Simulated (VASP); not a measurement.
# Re (P6_3/mmc) in VASP: notebook

Runs on Re. Level: PBE. Tasks: single point.

Program: VASP 6.6.1. These are calculated values, not measurements. Logs are shortened: lines on timing, memory, paths and dates and some standing lists are left out, and cuts for length are marked.

## (1) The cell of the first run

It takes space group P6_3/mmc (No. 194, hexagonal). The conventional cell has a = 2.761 Å, b = 2.761 Å, c = 4.458 Å, α = 90.00°, β = 90.00°, γ = 120.00°. Within 3.6 Å of Re (site symmetry -6m2) lie 12 Re at 2.74 to 2.76 Å.

## (2) Single point, PBE

The input, INCAR:

```
SYSTEM = Re
ALGO = Normal ; EDIFF = 1E-6
ENCUT = 600 ; GGA = PE
GGA_COMPAT = .FALSE. ; ISIF = 2
ISMEAR = 0 ; LASPH = .TRUE.
LCHARG = .FALSE. ; LREAL = .FALSE.
LWAVE = .FALSE. ; NBANDS = 14
NELM = 120 ; PREC = Accurate
SIGMA = 0.5
```

The input, KPOINTS:

```
k-points
0
G
  14 14 8
  0 0 0
```

The input, POSCAR:

```
Re
1.0
    2.7608000000      0.0000000000      0.0000000000
   -1.3804000000      2.3909230000      0.0000000000
    0.0000000000      0.0000000000      4.4582000000
Re
2
Direct
    0.3333333333      0.6666666667      0.2500000000
    0.6666666667      0.3333333333      0.7500000000
```

Potentials or basis: VASP PAW PBE potentials, release 64 (Re).

Started as:

```sh
$ cat potpaw_PBE.64/Re/POTCAR > POTCAR
$ mpirun -np 1 vasp_std > vasp.out
```

OUTCAR:

```text
SYSTEM = Re
   EDIFF = 1E-6
   ENCUT = 600
   GGA = PE
   ISIF = 2
   ISMEAR = 0
   LASPH = .TRUE.
   LREAL = .FALSE.
   NELM = 120
   PREC = Accurate

 ion  position               nearest neighbor table
   1  0.333  0.667  0.250-   2 2.74   2 2.74   2 2.74   2 2.74   2 2.74   2 2.74
   2  0.667  0.333  0.750-   1 2.74   1 2.74   1 2.74   1 2.74   1 2.74   1 2.74

  LATTYP: Found a hexagonal cell.
 ALAT       =     2.7608000000
 C/A-ratio  =     1.6148217908

  Lattice vectors:

 A1 = (   2.7608000000,   0.0000000000,   0.0000000000)
 A2 = (  -1.3804000000,   2.3909230000,   0.0000000000)
 A3 = (   0.0000000000,   0.0000000000,   4.4582000000)

Analysis of symmetry for initial positions (statically):
=====================================================================
 Subroutine PRICEL returns:
 Original cell was already a primitive cell.

 Routine SETGRP: Setting up the symmetry group for a
 hexagonal supercell.

 Subroutine GETGRP returns: Found 24 space group operations
 (whereof 12 operations were pure point group operations)
 out of a pool of 24 trial point group operations.

The static configuration has the point symmetry D_3d.
 The point group associated with its full space group is D_6h.

Analysis of symmetry for dynamics (positions and initial velocities):
=====================================================================
 Subroutine PRICEL returns:
 Original cell was already a primitive cell.

 Routine SETGRP: Setting up the symmetry group for a
 hexagonal supercell.

 Subroutine GETGRP returns: Found 24 space group operations
 (whereof 12 operations were pure point group operations)
 out of a pool of 24 trial point group operations.

The dynamic configuration has the point symmetry D_3d.
 The point group associated with its full space group is D_6h.

 Subroutine INISYM returns: Found 24 space group operations
 (whereof 12 operations are pure point group operations),
 and found     1 'primitive' translations

----------------------------------------------------------------------------------------

                                     Primitive cell

  volume of cell :      29.4280

  direct lattice vectors                    reciprocal lattice vectors
     2.760800000  0.000000000  0.000000000     0.362213851  0.209124259  0.000000000
    -1.380400000  2.390923000  0.000000000     0.000000000  0.418248517  0.000000000
     0.000000000  0.000000000  4.458200000     0.000000000  0.000000000  0.224305774

  length of vectors
     2.760800000  2.760800056  4.458200000     0.418248526  0.418248517  0.224305774

  position of ions in fractional coordinates (direct lattice)
     0.333333333  0.666666667  0.250000000
     0.666666667  0.333333333  0.750000000

  ion indices of the primitive-cell ions
   primitive index   ion index
                 1           1
                 2           2

----------------------------------------------------------------------------------------

 KPOINTS: k-points

Automatic generation of k-mesh.
 Grid dimensions read from file:
 generate k-points for:   14   14    8

 Generating k-lattice:

  Cartesian coordinates                     Fractional coordinates (reciprocal lattice)
     0.025872418  0.014937447  0.000000000     0.071428571  0.000000000  0.000000000
     0.000000000  0.029874894  0.000000000     0.000000000  0.071428571  0.000000000
     0.000000000  0.000000000  0.028038222     0.000000000  0.000000000  0.125000000

  Length of vectors
     0.029874895  0.029874894  0.028038222

  Shift w.r.t. Gamma in fractional coordinates (k-lattice)
     0.000000000  0.000000000  0.000000000

 Subroutine IBZKPT returns following result:
 ===========================================

 Found    120 irreducible k-points:

 Following reciprocal coordinates:
            Coordinates               Weight
  0.000000  0.000000  0.000000      1.000000
  0.071429 -0.000000  0.000000      6.000000
  0.142857  0.000000  0.000000      6.000000
  0.214286 -0.000000  0.000000      6.000000
  0.285714  0.000000  0.000000      6.000000
  0.357143 -0.000000  0.000000      6.000000
[... 16 lines left out ...]
  0.285714  0.285714  0.000000      6.000000
  0.357143  0.285714  0.000000      6.000000
 [... further k-points ...]
   k-points           NKPTS =    120   k-points in BZ     NKDIM =    120   number of bands    NBANDS=     14
   number of dos      NEDOS =    301   number of ions     NIONS =      2
   total plane-waves  NPLWV =  20736
   dimension x,y,z NGX =    24 NGY =   24 NGZ =   36
   dimension x,y,z NGXF=    48 NGYF=   48 NGZF=   72
   ions per type =               2
   NGX,Y,Z   is equivalent  to a cutoff of  14.45, 14.45, 13.42 a.u.
   NGXF,Y,Z  is equivalent  to a cutoff of  28.90, 28.90, 26.85 a.u.
 SYSTEM =  Re
   PREC   = accura    normal or accurate (medium, high low for compatibility)
   ISTART =      0    job   : 0-new  1-cont  2-samecut
   ICHARG =      2    charge: 1-file 2-atom 10-const
   ISPIN  =      1    spin polarized calculation?
   LNONCOLLINEAR =      F non collinear calculations
   LSORBIT =      F    spin-orbit coupling
   LASPH  =      T    aspherical Exc in radial PAW
   ENCUT  =  600.0 eV  44.10 Ry    6.64 a.u.   5.51  5.51  8.90*2*pi/ulx,y,z
   NELM   =    120;   NELMIN=  2; NELMDL= -5     # of ELM steps
   EDIFF  = 0.1E-05   stopping-criterion for ELM
   LREAL  =      F    real-space projection
   EDIFFG = 0.1E-04   stopping-criterion for IOM
   NSW    =      0    number of steps for IOM
   IBRION =     -1    ionic relax: 0-MD 1-quasi-New 2-CG
   NFREE  =      0    steps in history (QN), initial steepest desc. (CG)
   ISIF   =      2    stress and relaxation
   ISYM   =      2    0-nonsym 1-usesym 2-fastsym
   POTIM  = 0.5000    time-step for ionic-motion
   TEBEG  =    0.0;   TEEND  =   0.0 temperature during run
   PSTRESS=    0.0 pullay stress
   NELECT =      14.0000    total number of electrons
   NUPDOWN=      -1.0000    fix difference up-down
   EMIN   =  10.00;   EMAX   =-10.00  energy-range for DOS
   EFERMI =   0.00;   METHOD = LEGACY
   ISMEAR =     0;   SIGMA  =   0.50  broadening in eV -4-tet -1-fermi 0-gaus
   EFERMI_NEDOS =   21; number of points for ismear=-14 and -15
   IALGO  =     38    algorithm
   IMIX   =      4    mixing-type and parameters
     AMIX     =   0.40;   BMIX     =  1.00
     AMIX_MAG =   1.60;   BMIX_MAG =  1.00
  volume/ion in A,a.u.               =      14.71        99.29
  Fermi-wavevector in a.u.,A,eV,Ry     =   1.278000  2.415070 22.222174  1.633284
  Thomas-Fermi vector in A             =   2.410568
   LORBIT       =      0    0 simple, 1 ext, 2 COOP (PROOUT), +10 PAW based schemes
   GGA     = PE    functional components
   LHFCALC =     F    Hartree Fock is set to
   AEXX    =    0.0000 exact exchange contribution
   IVDW    =     0    specifies the selected vdW correction
   LEPSILON=     F    determine dielectric tensor
   LRPA    =     F    only Hartree local field effects (RPA)
 non-spin polarized calculation
 Gauss-broadening in eV      SIGMA  =   0.50
  energy-cutoff  :      600.00
  volume of cell :       29.43
 maximum number of plane-waves:      1014
 NGX is ok and might be reduce to    24

 number of electron      14.0000000 magnetization

 Free energy of the ion-electron system (eV)
  ---------------------------------------------------
  ext. energy  EPLUGINS =         0.00000000
  ---------------------------------------------------
  free energy    TOTEN  =       -24.94967535 eV

  energy without entropy =      -24.73967711  energy(sigma->0) =      -24.84467623

 E-fermi :   7.9150     XC(G=0): -13.7295

 val. band max:        7.8974807509   @ k =   0.1429   0.1429   0.0000
 cond. band min:       7.9195449620   @ k =   0.0714  -0.0000   0.0000
 fundamental gap:      0.0220642111
 Fermi energy:         7.9150022773

 k-point     1 :       0.0000    0.0000    0.0000
  band No.  band energies     occupation
      1      -1.9812      2.00000
      2       1.2626      2.00000
      3       6.3062      1.99999
      4       6.3062      1.99999
      5       6.3127      1.99999
      6       7.1432      1.97097
      7       7.1432      1.97097
      8       8.0802      0.64033
      9       8.0802      0.64033
     10       8.5051      0.09510
     11      11.2561      0.00000
     12      11.2561      0.00000
     13      17.9081      0.00000
     14      22.0283      0.00000

 k-point     2 :       0.0714   -0.0000    0.0000
  band No.  band energies     occupation
      1      -1.7723      2.00000
      2       1.4587      2.00000
      3       5.8235      2.00000
      4       6.4977      1.99994
      5       6.7238      1.99925
      6       6.9993      1.99040
      7       7.3241      1.90536
      8       7.5948      1.63493
      9       7.9195      0.98975
     10       8.1069      0.58724
     11      11.3647      0.00000
     12      12.1519      0.00000
     13      17.8974      0.00000
     14      22.4918      0.00000

 k-point     3 :       0.1429    0.0000    0.0000
  band No.  band energies     occupation
      1      -1.1756      2.00000
      2       1.9806      2.00000
      3       5.2628      2.00000
      4       6.3199      1.99999
      5       6.5748      1.99985
      6       7.0610      1.98429
      7       7.2819      1.92667
      8       7.5265      1.72814
      9       7.7985      1.25820
     10       7.8536      1.13790
     11      11.6094      0.00000
     12      13.8030      0.00000
     13      17.7976      0.00000
     14      23.6710      0.00000

 k-point     4 :       0.2143   -0.0000    0.0000
  band No.  band energies     occupation
      1      -0.2894      2.00000
      2       2.5452      2.00000
      3       4.8745      2.00000
      4       5.0846      2.00000
      5       6.1895      2.00000
      6       7.0533      1.98520
      7       7.4343      1.82603
      8       7.9598      0.89912
      9       8.0154      0.77645
     10       8.6890      0.02857
     11      11.8625      0.00000
     12      15.5899      0.00000
     13      17.5400      0.00000
     14      23.9462      0.00000

 k-point     5 :       0.2857    0.0000    0.0000
  band No.  band energies     occupation
      1       0.6933      2.00000
      2       2.6359      2.00000
      3       4.0509      2.00000
      4       4.9887      2.00000
      5       6.1637      2.00000
      6       6.6084      1.99978
      7       7.0731      1.98275
      8       9.0567      0.00124
      9       9.1200      0.00065
     10       9.7485      0.00000
     11      12.0569      0.00000
[... 276 lines left out ...]
 k-point    22 :       0.3571    0.2143    0.0000
  band No.  band energies     occupation
      1       2.7216      2.00000
      2       3.1583      2.00000
      3       3.2691      2.00000
      4       4.9611      2.00000
      5       5.5966      2.00000
      6       6.2305      2.00000
      7       7.5338      1.71909
      8      10.5855      0.00000
      9      11.5849      0.00000
     10      11.6107      0.00000
     11      14.3795      0.00000
     12      15.2705      0.00000
     13      17.0304      0.00000
     14      20.0984      0.00000

 k-point    23 :       0.2857    0.2857    0.0000
  band No.  band energies     occupation
      1       2.7476      2.00000
      2       3.4090      2.00000
      3       3.9236      2.00000
      4       4.3384      2.00000
      5       5.5322      2.00000
      6       6.1850      2.00000
      7       7.5706      1.67000
      8      10.2196      0.00000
      9      11.4774      0.00000
     10      11.5620      0.00000
     11      14.3722      0.00000
     12      15.2105      0.00000
     13      16.7662      0.00000
     14      20.5751      0.00000

 k-point    24 :       0.3571    0.2857    0.0000
  band No.  band energies     occupation
      1       2.6811      2.00000
      2       3.6614      2.00000
      3       3.8010      2.00000
      4       4.6000      2.00000
      5       5.6505      2.00000
      6       5.9265      2.00000
      7       7.7917      1.27265
      8      10.7098      0.00000
      9      11.2128      0.00000
     10      11.4229      0.00000
     11      14.5168      0.00000
     12      14.6041      0.00000
     13      16.3639      0.00000
     14      22.0347      0.00000

 [... further k-points ...]
[... 5 lines left out ...]
  --------------------------------------------------------------------------------------
  -------------------------------------------------------------------------------------
  Total        1.2542247      1.2542248      1.0109425      0.0000000      0.0000000     -0.0000000
  in kB       68.2850848     68.2850885     55.0398110      0.0000000      0.0000000     -0.0000000
  external PRESSURE =      63.8699948 kB  Pullay stress =       0.0000000 kB

 VOLUME and BASIS-vectors are now :
 -----------------------------------------------------------------------------
  energy-cutoff  :      600.00
  volume of cell :       29.43
      direct lattice vectors                 reciprocal lattice vectors
     2.760800000  0.000000000  0.000000000     0.362213851  0.209124259  0.000000000
    -1.380400000  2.390923000  0.000000000     0.000000000  0.418248517  0.000000000
     0.000000000  0.000000000  4.458200000     0.000000000  0.000000000  0.224305774

 POSITION                                       TOTAL-FORCE (eV/Angst)
 -----------------------------------------------------------------------------------
     -0.00000      1.59395      1.11455        -0.000000      0.000000      0.000000
      1.38040      0.79697      3.34365         0.000000     -0.000000      0.000000
 -----------------------------------------------------------------------------------
    total drift:                               -0.000000      0.000000     -0.000000

  FREE ENERGIE OF THE ION-ELECTRON SYSTEM (eV)
  ---------------------------------------------------
  free  energy   TOTEN  =       -24.9496753457 eV

  energy  without entropy=      -24.7396771116  energy(sigma->0) =      -24.84467623
```

It took 23 s on 1 thread of Intel Xeon 8481C, shared host; peak memory 0.2 GiB.

Results:

| Quantity | Value |
| --- | --- |
| Free energy | -24.9497 eV |
| Pressure | 6.4 GPa |
| Band gap on the k mesh | zero (bands 7 and 8 overlap by 3.27 eV) |

Caveat: the cell stands under pressure; so wide a smearing shifts energies and pressures; spin-orbit coupling is left out, which moves the levels of the heavy elements.

## (3) Single point, PBE

The input, INCAR:

```
  PREC = Accurate
  ENCUT = 600
  EDIFF = 1E-6
  ISMEAR = 0
  SIGMA = 0.2
  LREAL = F
  LASPH = T
  NELM = 120
  ALGO = Normal
  ISIF = 2
  LWAVE = F
  LCHARG = F
  GGA = PE
  NBANDS = 14
  GGA_COMPAT = F
```

The input, KPOINTS:

```
regular mesh
0
Gamma
  14 14 8
```

POSCAR is that of step 2.

Potentials or basis: VASP PAW PBE potentials, release 64 (Re).

Started as:

```sh
$ cat potpaw_PBE.64/Re/POTCAR > POTCAR
$ mpirun -np 1 vasp_std > vasp.out
```

Wall time 33 s (1 thread of Intel Xeon 8481C, shared host); peak memory 0.19 GiB.

It converged, with:

```yaml
Free_energy: -24.8639 eV
Pressure: 5.8 GPa
Band_gap_on_the_k_mesh: zero (bands 7 and 8 overlap by 3.27 eV)
```

Stress tensor (GPa, compression positive):
```
5.71 0.00 0.00
0.00 5.71 0.00
0.00 0.00 6.12
```

Levels at points of the mesh, in eV from the Fermi level:
| k point | band 3 | band 4 | band 5 | band 6 | band 7 | band 8 | band 9 | band 10 | band 11 | band 12 |
| --- | --- | --- | --- | --- | --- | --- | --- | --- | --- | --- |
| (0.00, 0.00, 0.00) | -1.56 | -1.56 | -1.56 | -0.73 | -0.73 | 0.20 | 0.20 | 0.64 | 3.38 | 3.38 |
| (0.50, 0.00, 0.00) | -5.23 | -1.92 | -1.72 | -1.35 | -0.58 | 3.98 | 4.39 | 4.51 | 6.07 | 7.09 |
| (0.00, 0.00, 0.50) | -2.36 | -2.36 | -1.69 | -1.69 | -1.69 | -1.69 | 2.56 | 2.56 | 2.56 | 2.56 |
| (0.50, 0.00, 0.50) | -4.07 | -4.07 | 0.41 | 0.41 | 0.94 | 0.94 | 4.29 | 4.29 | 4.79 | 4.79 |

Caveat: the cell stands under pressure; spin-orbit coupling is left out, which moves the levels of the heavy elements.

The gap in the log of VASP goes by the Fermi energy; the results here count the filled bands.